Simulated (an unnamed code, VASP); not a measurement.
# Ir: VASP beside the unnamed code

```xyz
4
Lattice="2.7671 0.0000 0.0000 -1.3835 2.3964 0.0000 0.0000 0.0000 9.0401" Properties=species:S:1:pos:R:3 pbc="T T T"
Ir    1.3835    2.3964    9.0401
Ir    1.3835    2.3964    4.5201
Ir    0.0000    1.5976    2.2600
Ir    1.3835    0.7988    6.7801
```

Alike in both runs: task single point; functional LDA; k mesh 15 × 15 × 4; occupations fermi-dirac, width 0.1 eV; no spin polarisation.

|  | VASP | unnamed code |
| --- | --- | --- |
| version | VASP 6.6.1 | unnamed code |
| potentials or method | VASP PAW LDA potentials, release 64 (Ir_sv_GW) | plane waves (420 eV) with PAW, scalar-relativistic |
| plane-wave cutoff (eV) | 560 | 420 |
| valence electrons in the cell | 68 | 68 |

VASP gave:

| Property | Result |
| --- | --- |
| pressure (GPa) | -26.1 |
| traceless stress, the component that is largest in VASP (GPa) | -0.10 |

Problem. Which values does the unnamed code return?

Solution. Pressure (GPa): -25.6; traceless stress, the component that is largest in VASP (GPa): -0.10.

The unnamed code warns that its potentials were made for another functional, while VASP's fit it. LDA's correlation is that of Perdew and Zunger in VASP and of Perdew and Wang (1992) in the unnamed code.

Neither program's run includes spin-orbit coupling.
